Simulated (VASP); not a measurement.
# CoO (Fm-3m) in VASP: a series of runs

Runs on CoO. Level: PBE. Tasks: single point.

Everything below comes from runs of VASP 6.6.1. Logs are shortened: lines on timing, memory, paths and dates and some standing lists are left out, and cuts for length are marked.

**1. The cell of the first run**

The structure is cubic, space group Fm-3m (No. 225). Conventional cell: a = 4.249 Å, b = 4.249 Å, c = 4.249 Å, α = 90.00°, β = 90.00°, γ = 90.00°. Co (site symmetry m-3m) has 6 O at 2.12 Å within 2.8 Å. Within 2.8 Å of O (site symmetry m-3m) lie 6 Co at 2.12 Å.

**2. Single point, PBE**

INCAR

```
  ALGO = Normal
  EDIFF = 1E-7
  ENCUT = 520
  GGA = PE
  ISIF = 2
  ISMEAR = 0
  LASPH = T
  LCHARG = F
  LREAL = F
  LWAVE = F
  NBANDS = 14
  NELM = 80
  PREC = Accurate
  SIGMA = 0.05
```

KPOINTS

```
k-points
0
Gamma
  14 14 14
```

POSCAR

```
CoO
1.0
    0.0000000000      2.1245315514      2.1245315514
    2.1245315514      0.0000000000      2.1245315514
    2.1245315514      2.1245315514      0.0000000000
Co O
1 1
Direct
    0.0000000000      0.0000000000      0.0000000000
    0.5000000000      0.5000000000      0.5000000000
```

Potentials or basis: VASP PAW PBE potentials, release 64 (Co, O).

Launch:

```
cat potpaw_PBE.64/Co/POTCAR potpaw_PBE.64/O/POTCAR > POTCAR
mpirun -np 1 vasp_std > vasp.out
```

OUTCAR:

```text
EDIFF = 1E-7
   ENCUT = 520
   GGA = PE
   ISIF = 2
   ISMEAR = 0
   LASPH = T
   LREAL = F
   NELM = 80
   PREC = Accurate

 ion  position               nearest neighbor table
   1  0.000  0.000  0.000-   2 2.12   2 2.12   2 2.12   2 2.12   2 2.12   2 2.12
   2  0.500  0.500  0.500-   1 2.12   1 2.12   1 2.12   1 2.12   1 2.12   1 2.12

  LATTYP: Found a face centered cubic cell.
 ALAT       =     4.2490631028

  Lattice vectors:

 A1 = (   0.0000000000,   2.1245315514,   2.1245315514)
 A2 = (   2.1245315514,   0.0000000000,   2.1245315514)
 A3 = (   2.1245315514,   2.1245315514,   0.0000000000)

Analysis of symmetry for initial positions (statically):
=====================================================================
 Subroutine PRICEL returns:
 Original cell was already a primitive cell.

 Routine SETGRP: Setting up the symmetry group for a
 face centered cubic supercell.

 Subroutine GETGRP returns: Found 48 space group operations
 (whereof 48 operations were pure point group operations)
 out of a pool of 48 trial point group operations.

The static configuration has the point symmetry O_h .

Analysis of symmetry for dynamics (positions and initial velocities):
=====================================================================
 Subroutine PRICEL returns:
 Original cell was already a primitive cell.

 Routine SETGRP: Setting up the symmetry group for a
 face centered cubic supercell.

 Subroutine GETGRP returns: Found 48 space group operations
 (whereof 48 operations were pure point group operations)
 out of a pool of 48 trial point group operations.

The dynamic configuration has the point symmetry O_h .

 Subroutine INISYM returns: Found 48 space group operations
 (whereof 48 operations are pure point group operations),
 and found     1 'primitive' translations

----------------------------------------------------------------------------------------

                                     Primitive cell

  volume of cell :      19.1787

  direct lattice vectors                    reciprocal lattice vectors
     0.000000000  2.124531551  2.124531551    -0.235345999  0.235345999  0.235345999
     2.124531551  0.000000000  2.124531551     0.235345999 -0.235345999  0.235345999
     2.124531551  2.124531551  0.000000000     0.235345999  0.235345999 -0.235345999

  length of vectors
     3.004541334  3.004541334  3.004541334     0.407631227  0.407631227  0.407631227

  position of ions in fractional coordinates (direct lattice)
     0.000000000  0.000000000  0.000000000
[... 83 lines left out ...]
   NFREE  =      0    steps in history (QN), initial steepest desc. (CG)
   ISIF   =      2    stress and relaxation
   ISYM   =      2    0-nonsym 1-usesym 2-fastsym
   POTIM  = 0.5000    time-step for ionic-motion
   TEBEG  =    0.0;   TEEND  =   0.0 temperature during run
   PSTRESS=    0.0 pullay stress
   NELECT =      15.0000    total number of electrons
   NUPDOWN=      -1.0000    fix difference up-down
   EMIN   =  10.00;   EMAX   =-10.00  energy-range for DOS
   EFERMI =   0.00;   METHOD = LEGACY
   ISMEAR =     0;   SIGMA  =   0.05  broadening in eV -4-tet -1-fermi 0-gaus
   EFERMI_NEDOS =   21; number of points for ismear=-14 and -15
   IALGO  =     38    algorithm
   IMIX   =      4    mixing-type and parameters
     AMIX     =   0.40;   BMIX     =  1.00
     AMIX_MAG =   1.60;   BMIX_MAG =  1.00
  volume/ion in A,a.u.               =       9.59        64.71
  Fermi-wavevector in a.u.,A,eV,Ry     =   1.508338  2.850346 30.954399  2.275084
  Thomas-Fermi vector in A             =   2.618806
   LORBIT       =      0    0 simple, 1 ext, 2 COOP (PROOUT), +10 PAW based schemes
   GGA     = PE    functional components
   LHFCALC =     F    Hartree Fock is set to
   AEXX    =    0.0000 exact exchange contribution
   IVDW    =     0    specifies the selected vdW correction
   LEPSILON=     F    determine dielectric tensor
   LRPA    =     F    only Hartree local field effects (RPA)
 non-spin polarized calculation
 Gauss-broadening in eV      SIGMA  =   0.05
  energy-cutoff  :      520.00
  volume of cell :       19.18
 maximum number of plane-waves:       533
   NGX = 11   NGY = 11   NGZ = 11

 number of electron      15.0000006 magnetization

 Free energy of the ion-electron system (eV)
  ---------------------------------------------------
  ext. energy  EPLUGINS =         0.00000000
  ---------------------------------------------------
  free energy    TOTEN  =       -12.59662126 eV

  energy without entropy =      -12.59317474  energy(sigma->0) =      -12.59489800

 E-fermi :   7.8286     XC(G=0): -12.4618

 val. band max:        7.8189900681   @ k =   0.2143   0.2143   0.0000
 cond. band min:       7.8291086327   @ k =  -0.2857   0.2857   0.0000
 fundamental gap:      0.0101185646
 Fermi energy:         7.8285922364

 k-point     1 :       0.0000    0.0000    0.0000
  band No.  band energies     occupation
      1     -12.5600      2.00000
      2       4.4794      2.00000
      3       4.4794      2.00000
      4       4.4794      2.00000
      5       6.4444      2.00000
      6       6.4444      2.00000
      7       6.4444      2.00000
      8       6.8193      2.00000
      9       6.8194      2.00000
     10       9.1914      0.00000
     11      24.9149      0.00000
     12      26.5518      0.00000
     13      26.5518      0.00000
     14      26.5518      0.00000
[... 377 lines left out ...]
      1     -11.9367      2.00000
      2       1.5785      2.00000
      3       3.2012      2.00000
      4       3.4262      2.00000
      5       6.3571      2.00000
      6       7.1087      2.00000
      7       7.2876      2.00000
      8       7.7012      1.99969
      9       8.2987      0.00000
     10      12.5467      0.00000
     11      20.2590      0.00000
     12      22.2803      0.00000
     13      23.8983      0.00000
     14      26.1964      0.00000

 [... further k-points ...]
[... 5 lines left out ...]
  --------------------------------------------------------------------------------------
  -------------------------------------------------------------------------------------
  Total       -2.2442992     -2.2442992     -2.2442992      0.0000000     -0.0000000      0.0000000
  in kB     -187.4872738   -187.4872738   -187.4872738      0.0000000     -0.0000000      0.0000000
  external PRESSURE =    -187.4872738 kB  Pullay stress =       0.0000000 kB

 VOLUME and BASIS-vectors are now :
 -----------------------------------------------------------------------------
  energy-cutoff  :      520.00
  volume of cell :       19.18
      direct lattice vectors                 reciprocal lattice vectors
     0.000000000  2.124531551  2.124531551    -0.235345999  0.235345999  0.235345999
     2.124531551  0.000000000  2.124531551     0.235345999 -0.235345999  0.235345999
     2.124531551  2.124531551  0.000000000     0.235345999  0.235345999 -0.235345999

 POSITION                                       TOTAL-FORCE (eV/Angst)
 -----------------------------------------------------------------------------------
      0.00000      0.00000      0.00000         0.000000      0.000000      0.000000
      2.12453      2.12453      2.12453        -0.000000     -0.000000     -0.000000
 -----------------------------------------------------------------------------------
    total drift:                                0.000000     -0.000000     -0.000000

  FREE ENERGIE OF THE ION-ELECTRON SYSTEM (eV)
  ---------------------------------------------------
  free  energy   TOTEN  =       -12.5966212598 eV

  energy  without entropy=      -12.5931747367  energy(sigma->0) =      -12.59489800
```

OSZICAR:

```text
N       E                     dE             d eps       ncg     rms          rms(c)
DAV:   1     0.784589904063E+02    0.78459E+02   -0.69189E+03  2968   0.122E+03
DAV:   2    -0.100775619539E+02   -0.88537E+02   -0.77597E+02  3224   0.256E+02
DAV:   3    -0.147061425439E+02   -0.46286E+01   -0.44829E+01  3266   0.652E+01
DAV:   4    -0.147603078363E+02   -0.54165E-01   -0.54107E-01  3324   0.697E+00
DAV:   5    -0.147619901010E+02   -0.16823E-02   -0.16822E-02  3466   0.127E+00    0.123E+01
DAV:   6    -0.146756313365E+02    0.86359E-01   -0.18611E+01  2998   0.682E+01    0.157E+01
DAV:   7    -0.126811283586E+02    0.19945E+01   -0.12338E+01  2968   0.631E+01    0.476E+00
DAV:   8    -0.125924054371E+02    0.88723E-01   -0.54743E-01  3562   0.107E+01    0.161E+00
DAV:   9    -0.125993519321E+02   -0.69465E-02   -0.33449E-02  3694   0.185E+00    0.417E-01
DAV:  10    -0.125965985360E+02    0.27534E-02   -0.10151E-02  3390   0.191E+00    0.911E-02
DAV:  11    -0.125967614921E+02   -0.16296E-03   -0.62596E-04  2990   0.252E-01    0.104E-01
DAV:  12    -0.125966190915E+02    0.14240E-03   -0.30048E-04  3850   0.307E-01    0.738E-03
DAV:  13    -0.125966211552E+02   -0.20637E-05   -0.26614E-05  3196   0.574E-02    0.451E-03
DAV:  14    -0.125966213902E+02   -0.23499E-06   -0.12912E-06  4246   0.169E-02    0.206E-03
DAV:  15    -0.125966212636E+02    0.12657E-06   -0.13284E-07  1822   0.656E-03    0.822E-04
DAV:  16    -0.125966212598E+02    0.38433E-08   -0.38074E-08  1612   0.187E-03
   1 F= -.12596621E+02 E0= -.12594898E+02  d E =-.344652E-02
```

Run time: 16 s. Hardware: 1 thread of AMD EPYC 9R45 (Zen 5), shared host; peak memory 0.12 GiB.

What came out:

| Quantity | Value |
| --- | --- |
| Free energy | -12.5966 eV |
| Pressure | -18.7 GPa |

Levels at points of the mesh, in eV from the Fermi level:
```
           k point  band 5  band 6  band 7  band 8  band 9  band 10  band 11  band 12
(0.00, 0.00, 0.00)   -1.38   -1.38   -1.38   -1.01   -1.01     1.36    17.09    18.72
(0.50, 0.00, 0.00)   -0.49   -0.49   -0.20    1.58    1.58     5.39     9.70    14.00
(0.50, 0.50, 0.00)   -2.44   -0.58   -0.20   -0.20   -0.14     6.60     9.96    12.41
```

Caveat: an odd number of electrons without spin polarisation forces a metal; a magnetic or distorted state may lie lower; the run has no spin polarisation; semilocal functionals often make such compounds metallic where correlation or magnetic order opens a gap, which also shifts bond lengths.

**3. Single point, PBE, collinear spin, ferromagnetic start**

INCAR

```
SYSTEM = CoO
ALGO = Normal
EDIFF = 1E-7
ENCUT = 520
GGA = PE
ISIF = 2
ISMEAR = 0
ISPIN = 2
LASPH = .True.
LCHARG = .False.
LMAXMIX = 4
LORBIT = 11
LREAL = .False.
LWAVE = .False.
MAGMOM = 2.76 0
NBANDS = 18
NELM = 150
PREC = Accurate
SIGMA = 0.05
```

KPOINTS

```
k-points
0
Gamma
  14 14 14
  0 0 0
```

POSCAR is that of step 2.

Potentials or basis: VASP PAW PBE potentials, release 64 (Co, O).

Launch:

```
cat potpaw_PBE.64/Co/POTCAR potpaw_PBE.64/O/POTCAR > POTCAR
mpirun -np 1 vasp_std > vasp.out
```

OUTCAR:

```text
SYSTEM = CoO
   EDIFF = 1E-7
   ENCUT = 520
   GGA = PE
   ISIF = 2
   ISMEAR = 0
   ISPIN = 2
   LASPH = .True.
   LORBIT = 11
   LREAL = .False.
   NELM = 150
   PREC = Accurate

 ion  position               nearest neighbor table
   1  0.000  0.000  0.000-   2 2.12   2 2.12   2 2.12   2 2.12   2 2.12   2 2.12
   2  0.500  0.500  0.500-   1 2.12   1 2.12   1 2.12   1 2.12   1 2.12   1 2.12

  LATTYP: Found a face centered cubic cell.
 ALAT       =     4.2490631028

  Lattice vectors:

 A1 = (   0.0000000000,   2.1245315514,   2.1245315514)
 A2 = (   2.1245315514,   0.0000000000,   2.1245315514)
 A3 = (   2.1245315514,   2.1245315514,   0.0000000000)

Analysis of symmetry for initial positions (statically):
=====================================================================
 Subroutine PRICEL returns:
 Original cell was already a primitive cell.

 Routine SETGRP: Setting up the symmetry group for a
 face centered cubic supercell.

 Subroutine GETGRP returns: Found 48 space group operations
 (whereof 48 operations were pure point group operations)
[... 696 lines left out ...]
  band No.  band energies     occupation
      1     -11.7309      1.00000
      2       5.4417      1.00000
      3       5.4417      1.00000
      4       5.4417      1.00000
      5       6.8978      1.00000
      6       6.8978      1.00000
[... 493 lines left out ...]
     17      36.5852      0.00000
     18      37.6836      0.00000

 [... further k-points ...]
[... 5 lines left out ...]
  --------------------------------------------------------------------------------------
  -------------------------------------------------------------------------------------
  Total       -0.0675882     -0.0675882     -0.0675882      0.0000000      0.0000000     -0.0000000
  in kB       -5.6462706     -5.6462706     -5.6462706      0.0000000      0.0000000     -0.0000000
  external PRESSURE =      -5.6462706 kB  Pullay stress =       0.0000000 kB

 VOLUME and BASIS-vectors are now :
 -----------------------------------------------------------------------------
  energy-cutoff  :      520.00
  volume of cell :       19.18
      direct lattice vectors                 reciprocal lattice vectors
     0.000000000  2.124531551  2.124531551    -0.235345999  0.235345999  0.235345999
     2.124531551  0.000000000  2.124531551     0.235345999 -0.235345999  0.235345999
     2.124531551  2.124531551  0.000000000     0.235345999  0.235345999 -0.235345999

 POSITION                                       TOTAL-FORCE (eV/Angst)
 -----------------------------------------------------------------------------------
      0.00000      0.00000      0.00000        -0.000000      0.000000      0.000000
      2.12453      2.12453      2.12453         0.000000     -0.000000     -0.000000
 -----------------------------------------------------------------------------------
    total drift:                                0.000000     -0.000000     -0.000000

  FREE ENERGIE OF THE ION-ELECTRON SYSTEM (eV)
  ---------------------------------------------------
  free  energy   TOTEN  =       -13.0487194220 eV

  energy  without entropy=      -13.0438956172  energy(sigma->0) =      -13.04630752

 total charge

# of ion       s       p       d       tot
------------------------------------------
    1        0.296   0.361   7.147   7.804
    2        1.556   3.428   0.000   4.984
--------------------------------------------------
tot          1.852   3.789   7.147  12.788

 magnetization (x)

# of ion       s       p       d       tot
------------------------------------------
    1        0.021   0.018   2.528   2.567
    2        0.029   0.276   0.000   0.305
--------------------------------------------------
tot          0.050   0.294   2.528   2.872
```

OSZICAR:

```text
N       E                     dE             d eps       ncg     rms          rms(c)
DAV:   1     0.764108593629E+02    0.76411E+02   -0.65957E+03  7794   0.954E+02
DAV:   2    -0.108455152234E+02   -0.87256E+02   -0.74911E+02  7860   0.220E+02
DAV:   3    -0.156671987552E+02   -0.48217E+01   -0.47171E+01  8814   0.553E+01
DAV:   4    -0.157170358891E+02   -0.49837E-01   -0.49802E-01  9056   0.534E+00
DAV:   5    -0.157182433293E+02   -0.12074E-02   -0.12073E-02  9214   0.833E-01    0.154E+01
DAV:   6    -0.145104513958E+02    0.12078E+01   -0.17641E+01  9606   0.612E+01    0.204E+01
DAV:   7    -0.131532898235E+02    0.13572E+01   -0.80244E+00  9354   0.489E+01    0.818E+00
DAV:   8    -0.130821490458E+02    0.71141E-01   -0.36810E-01 10386   0.841E+00    0.475E+00
DAV:   9    -0.130513673816E+02    0.30782E-01   -0.33274E-01 10666   0.101E+01    0.292E+00
DAV:  10    -0.130569005598E+02   -0.55332E-02   -0.45652E-02 10310   0.334E+00    0.150E+00
DAV:  11    -0.130491151719E+02    0.77854E-02   -0.68848E-02 10612   0.436E+00    0.572E-01
DAV:  12    -0.130487604341E+02    0.35474E-03   -0.61652E-03 10420   0.979E-01    0.105E-01
DAV:  13    -0.130487411133E+02    0.19321E-04   -0.38456E-04  8326   0.152E-01    0.100E-01
DAV:  14    -0.130487171046E+02    0.24009E-04   -0.40310E-05 10814   0.575E-02    0.287E-02
DAV:  15    -0.130487184094E+02   -0.13048E-05   -0.98476E-06 11112   0.600E-02    0.787E-03
DAV:  16    -0.130487194028E+02   -0.99342E-06   -0.44435E-06 10896   0.239E-02    0.655E-03
DAV:  17    -0.130487194220E+02   -0.19189E-07   -0.27204E-07  7816   0.508E-03
   1 F= -.13048719E+02 E0= -.13046308E+02  d E =-.482380E-02  mag=     2.9223
```

It took 49 s on 1 thread of AMD EPYC 9R45 (Zen 5), shared host; peak memory 0.15 GiB.

Results:

```
Free energy                                           : -13.0487 eV
Pressure                                              : -0.6 GPa
Net moment                                            : 2.92 μB per cell
Site moments                                          : Co +2.57; O +0.30 μB
Valence electrons inside the program's atomic spheres : Co 7.80; O 4.98
```

Caveat: a cell with one magnetic atom can't hold antiferromagnetic order, which such compounds often take; semilocal functionals often make such compounds metallic where correlation or magnetic order opens a gap, which also shifts bond lengths.

(Continued in part 2 of 2.)
